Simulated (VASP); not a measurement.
Input of a VASP 6.6.1 run:

The input INCAR:

```
PREC     = Accurate       # precision mode
ENCUT    = 520            # plane-wave cutoff, eV
EDIFF    = 1E-8           # SCF threshold, eV
ISMEAR   = -1             # smearing method
SIGMA    = 0.05           # smearing width, eV
LREAL    = F              # projectors in reciprocal space
LASPH    = T              # aspherical terms in the spheres
NELM     = 100            # most SCF steps
ALGO     = Normal         # electronic algorithm
ISIF     = 2              # what is computed and relaxed
LWAVE    = F              # write WAVECAR
LCHARG   = F              # write CHGCAR
GGA      = PE             # functional
LEFG     = T            
NBANDS   = 14             # bands
```

File KPOINTS:

```
regular mesh
0
Gamma
  16 16 16
```

The input POSCAR:

```
Rh
1.0
    0.0000000000      1.9010831212      1.9440174965
    1.9010831212      0.0000000000      1.9440174965
    1.9010831212      1.9010831212      0.0000000000
Rh
1
Direct
    0.0000000000      0.0000000000      0.0000000000
```

Potentials or basis: VASP PAW PBE potentials, release 64 (Rh_pv).

Launch:

```sh
$ cat potpaw_PBE.64/Rh_pv/POTCAR > POTCAR
$ mpirun -np 1 vasp_std > vasp.out
```

Q: What does it give for the band gap on the k mesh?

A: Zero (an odd number of electrons rules out a gap without spin polarisation).

Q: Predict the pressure.

A: 0.1 GPa.

Stress tensor (GPa, compression positive):
```
 1.81  0.00  0.00
 0.00  1.81  0.00
 0.00  0.00 -3.29
```

Caveat: the stress differs along the axes, from -3 to 2 GPa; without QUAD_EFG the Cq values of the log hold for a quadrupole moment of 1 mb, not for the nuclei.

Run time: the VASP run behind this needed 83 s of wall time on one MPI rank of Intel Xeon 8259CL. The host was shared with other jobs, which can slow a run.
